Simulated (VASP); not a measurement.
# Mo (C2/m) in VASP: further runs

Runs on Mo. Level: PBE. Tasks: single point.

Everything below comes from runs of VASP 6.6.1. Logs are shortened: lines on timing, memory, paths and dates and some standing lists are left out, and cuts for length are marked.

### 1 The cell of the first run

It takes space group C2/m (No. 12, monoclinic). The conventional cell has a = 4.470 Å, b = 3.160 Å, c = 9.062 Å, α = 90.00°, β = 99.46°, γ = 90.00°. Within 3.2 Å of Mo (site symmetry m) lie 13 Mo at 2.36 to 3.16 Å. Within 3.6 Å of Mo (site symmetry m) lie 14 Mo at 2.74 to 3.16 Å.

### 2 Single point, PBE

INCAR reads:

```
SYSTEM = Mo
  PREC = Accurate
  ENCUT = 520
  EDIFF = 1E-7
  ISMEAR = 0
  SIGMA = 0.15
  LREAL = .FALSE.
  LASPH = .TRUE.
  NELM = 100
  ALGO = Fast
  ISIF = 2
  LWAVE = .FALSE.
  LCHARG = .FALSE.
  GGA = PE
  NBANDS = 36
```

KPOINTS reads:

```
Automatic mesh
0
G
  17 17 5
  0 0 0
```

POSCAR reads:

```
Mo
1.0
   -1.5802339368      1.5802339368     -1.5802339368
   -1.5802339368     -1.5802339368      1.5802339368
    0.0000000000      7.3744250384      5.2674464560
Mo
4
Direct
   -0.2916666667      0.2916666667      0.8750000000
    0.4583333333      0.5416666667      0.1250000000
   -0.1250000000      0.1250000000      0.3750000000
    0.2916666667      0.7083333333      0.6250000000
```

Potentials or basis: VASP PAW PBE potentials, release 64 (Mo_sv).

Run with:

```sh
cat potpaw_PBE.64/Mo_sv/POTCAR > POTCAR
mpirun -np 1 vasp_std > vasp.out
```

OUTCAR:

```text
SYSTEM = Mo
   PREC = Accurate
   ENCUT = 520
   EDIFF = 1E-7
   ISMEAR = 0
   LREAL = .FALSE.
   LASPH = .TRUE.
   NELM = 100
   ISIF = 2
   GGA = PE

 ion  position               nearest neighbor table
   1  0.708  0.292  0.875-   2 2.36   4 2.74   4 2.74   2 3.12   2 3.12   4 3.16   4 3.16
   2  0.458  0.542  0.125-   1 2.36   3 2.74   3 2.74   1 3.12   1 3.12   3 3.16   3 3.16
   3  0.875  0.125  0.375-   2 2.74   4 2.74   2 2.74   4 2.74   4 3.16   2 3.16   4 3.16   2 3.16

   4  0.292  0.708  0.625-   3 2.74   1 2.74   3 2.74   1 2.74   1 3.16   3 3.16   3 3.16   1 3.16

  LATTYP: Found a base centered monoclinic cell.
 ALAT       =     4.4695765303
 B/A-ratio  =     0.7071067812
 C/A-ratio  =     2.0275875101
 COS(beta)  =    -0.1643989873

  Lattice vectors:

 A1 = (  -1.5802339368,  -1.5802339368,   1.5802339368)
 A2 = (   1.5802339368,  -1.5802339368,   1.5802339368)
 A3 = (   0.0000000000,   7.3744250384,   5.2674464560)

Analysis of symmetry for initial positions (statically):
=====================================================================
 Subroutine PRICEL returns:
 Original cell was already a primitive cell.

 Routine SETGRP: Setting up the symmetry group for a
 base centered monoclinic supercell.

 Subroutine GETGRP returns: Found  4 space group operations
 (whereof  2 operations were pure point group operations)
 out of a pool of  4 trial point group operations.

The static configuration has the point symmetry C_1h.
 The point group associated with its full space group is C_2h.

Analysis of symmetry for dynamics (positions and initial velocities):
=====================================================================
 Subroutine PRICEL returns:
 Original cell was already a primitive cell.

 Routine SETGRP: Setting up the symmetry group for a
 base centered monoclinic supercell.

 Subroutine GETGRP returns: Found  4 space group operations
 (whereof  2 operations were pure point group operations)
 out of a pool of  4 trial point group operations.

The dynamic configuration has the point symmetry C_1h.
 The point group associated with its full space group is C_2h.

 Subroutine INISYM returns: Found  4 space group operations
 (whereof  2 operations are pure point group operations),
 and found     1 'primitive' translations

----------------------------------------------------------------------------------------

[... 90 lines left out ...]
   ISPIN  =      1    spin polarized calculation?
   LNONCOLLINEAR =      F non collinear calculations
   LSORBIT =      F    spin-orbit coupling
   LASPH  =      T    aspherical Exc in radial PAW
   ENCUT  =  520.0 eV  38.22 Ry    6.18 a.u.   5.09  5.09 16.85*2*pi/ulx,y,z
   NELM   =    100;   NELMIN=  2; NELMDL= -5     # of ELM steps
   EDIFF  = 0.1E-06   stopping-criterion for ELM
   LREAL  =      F    real-space projection
   EDIFFG = 0.1E-05   stopping-criterion for IOM
   NSW    =      0    number of steps for IOM
   IBRION =     -1    ionic relax: 0-MD 1-quasi-New 2-CG
   NFREE  =      0    steps in history (QN), initial steepest desc. (CG)
   ISIF   =      2    stress and relaxation
   ISYM   =      2    0-nonsym 1-usesym 2-fastsym
   POTIM  = 0.5000    time-step for ionic-motion
   TEBEG  =    0.0;   TEEND  =   0.0 temperature during run
   PSTRESS=    0.0 pullay stress
   NELECT =      56.0000    total number of electrons
   NUPDOWN=      -1.0000    fix difference up-down
   EMIN   =  10.00;   EMAX   =-10.00  energy-range for DOS
   EFERMI =   0.00;   METHOD = LEGACY
   ISMEAR =     0;   SIGMA  =   0.15  broadening in eV -4-tet -1-fermi 0-gaus
   EFERMI_NEDOS =   21; number of points for ismear=-14 and -15
   IALGO  =     68    algorithm
   IMIX   =      4    mixing-type and parameters
     AMIX     =   0.40;   BMIX     =  1.00
     AMIX_MAG =   1.60;   BMIX_MAG =  1.00
  volume/ion in A,a.u.               =      15.78       106.52
  Fermi-wavevector in a.u.,A,eV,Ry     =   1.572930  2.972407 33.662304  2.474110
  Thomas-Fermi vector in A             =   2.674291
   LORBIT       =      0    0 simple, 1 ext, 2 COOP (PROOUT), +10 PAW based schemes
   GGA     = PE    functional components
   LHFCALC =     F    Hartree Fock is set to
   AEXX    =    0.0000 exact exchange contribution
   IVDW    =     0    specifies the selected vdW correction
   LEPSILON=     F    determine dielectric tensor
   LRPA    =     F    only Hartree local field effects (RPA)
 non-spin polarized calculation
 RMM-DIIS sequential band-by-band and
 Gauss-broadening in eV      SIGMA  =   0.15
  energy-cutoff  :      520.00
  volume of cell :       63.14
 maximum number of plane-waves:      1721
   NGX = 11   NGY = 11   NGZ = 33

 number of electron      56.0000004 magnetization

 Free energy of the ion-electron system (eV)
  ---------------------------------------------------
  ext. energy  EPLUGINS =         0.00000000
  ---------------------------------------------------
  free energy    TOTEN  =       -42.89576166 eV

  energy without entropy =      -42.86553591  energy(sigma->0) =      -42.88064878

 E-fermi :  12.3912     XC(G=0): -13.3048

 val. band max:       12.3895453643   @ k =   0.4706   0.4706   0.2000
 cond. band min:      12.3945242272   @ k =   0.2941   0.1765   0.4000
 fundamental gap:      0.0049788630
 Fermi energy:        12.3912330956

 k-point     1 :       0.0000    0.0000    0.0000
  band No.  band energies     occupation
      1     -48.8258      2.00000
      2     -48.6960      2.00000
      3     -48.6712      2.00000
      4     -48.4333      2.00000
      5     -23.7114      2.00000
      6     -22.9725      2.00000
[... 925 lines left out ...]
     35      14.3141      0.00000
     36      14.8621      0.00000

 [... further k-points ...]
[... 5 lines left out ...]
  --------------------------------------------------------------------------------------
  -------------------------------------------------------------------------------------
  Total        0.2402148      0.6352633      6.2723416      0.0000000      1.6076069      0.0000000
  in kB        6.0957369     16.1205635    159.1681441      0.0000000     40.7949416      0.0000000
  external PRESSURE =      60.4614815 kB  Pullay stress =       0.0000000 kB

 VOLUME and BASIS-vectors are now :
 -----------------------------------------------------------------------------
  energy-cutoff  :      520.00
  volume of cell :       63.14
      direct lattice vectors                 reciprocal lattice vectors
    -1.580233937  1.580233937 -1.580233937    -0.316408848  0.131837020 -0.184571828
    -1.580233937 -1.580233937  1.580233937    -0.316408848 -0.131837020  0.184571828
     0.000000000  7.374425038  5.267446456     0.000000000  0.079102212  0.079102212

 POSITION                                       TOTAL-FORCE (eV/Angst)
 -----------------------------------------------------------------------------------
     -1.58023      7.11105      3.95058         0.000000     -0.402034     -1.751793
     -1.58023      0.79012      0.79012         0.000000      0.402034      1.751793
     -1.58023      3.95058      0.79012         0.000000      0.269451      0.389072
     -1.58023      3.95058      3.95058         0.000000     -0.269451     -0.389072
 -----------------------------------------------------------------------------------
    total drift:                                0.000000      0.000012     -0.000013

  FREE ENERGIE OF THE ION-ELECTRON SYSTEM (eV)
  ---------------------------------------------------
  free  energy   TOTEN  =       -42.8957616550 eV

  energy  without entropy=      -42.8655359132  energy(sigma->0) =      -42.88064878
```

OSZICAR:

```text
N       E                     dE             d eps       ncg     rms          rms(c)
DAV:   1     0.695799716544E+03    0.69580E+03   -0.35577E+04 27952   0.165E+03
DAV:   2    -0.210642934392E+02   -0.71686E+03   -0.70211E+03 30012   0.526E+02
DAV:   3    -0.448756165135E+02   -0.23811E+02   -0.23136E+02 35684   0.906E+01
DAV:   4    -0.452620682689E+02   -0.38645E+00   -0.38368E+00 32892   0.997E+00
DAV:   5    -0.452674628313E+02   -0.53946E-02   -0.53873E-02 32252   0.115E+00    0.295E+01
RMM:   6    -0.431829079071E+02    0.20846E+01   -0.42963E+00 27905   0.128E+01    0.964E+00
RMM:   7    -0.430405355730E+02    0.14237E+00   -0.22242E+00 29679   0.746E+00    0.267E+00
RMM:   8    -0.429036643018E+02    0.13687E+00   -0.41158E-01 34675   0.264E+00    0.173E+00
RMM:   9    -0.428949739307E+02    0.86904E-02   -0.75855E-02 35346   0.160E+00    0.485E-01
RMM:  10    -0.428954367202E+02   -0.46279E-03   -0.21375E-02 38024   0.633E-01    0.683E-02
RMM:  11    -0.428957312886E+02   -0.29457E-03   -0.38239E-03 41005   0.253E-01    0.443E-02
RMM:  12    -0.428957544119E+02   -0.23123E-04   -0.43443E-04 38700   0.802E-02    0.119E-02
RMM:  13    -0.428957578893E+02   -0.34774E-05   -0.93794E-05 39704   0.342E-02    0.370E-03
RMM:  14    -0.428957614177E+02   -0.35284E-05   -0.25118E-05 38513   0.159E-02    0.241E-03
RMM:  15    -0.428957612543E+02    0.16337E-06   -0.66897E-06 33146   0.750E-03    0.683E-04
RMM:  16    -0.428957616653E+02   -0.41098E-06   -0.22898E-06 26815   0.371E-03    0.415E-04
RMM:  17    -0.428957616550E+02    0.10278E-07   -0.66960E-07 23428   0.171E-03
   1 F= -.42895762E+02 E0= -.42880649E+02  d E =-.302257E-01
```

stdout:

```text
POSCAR found type information on POSCAR Mo
 POSCAR found :  1 types and       4 ions
 scaLAPACK will be used
 LDA part: xc-table for (Slater+PW92), standard interpolation
 POSCAR, INCAR and KPOINTS ok, starting setup
 FFT: planning ... GRIDC
 FFT: planning ... GRID_SOFT
 FFT: planning ... GRID
 WAVECAR not read
 entering main loop
```

Wall time 6.5 min (1 thread of Intel Xeon 6975P-C (Granite Rapids), shared host); peak memory 0.64 GiB.

What came out:

- Free energy: -42.8958 eV
- Pressure: 6.0 GPa
- Largest force: 1.797 eV/Å
- Band gap on the k mesh: zero (bands 28 and 29 overlap by 2.38 eV)

Forces on the atoms (eV/Å):
```
Mo   0.000 -0.402 -1.752
Mo   0.000  0.402  1.752
Mo   0.000  0.269  0.389
Mo   0.000 -0.269 -0.389
```

Levels at points of the mesh, in eV from the Fermi level:
```tsv
k point	band 25	band 26	band 27	band 28	band 29	band 30	band 31	band 32
(0.00, 0.00, 0.00)	-1.66	-1.37	-1.35	-0.68	0.03	1.18	1.19	1.42
```

Caveat: the stress differs along the axes, from 1 to 16 GPa; forces of over 1 eV/Å act on the atoms, so gaps and moduli don't describe the material at rest.

(Continued in part 2 of 3.)
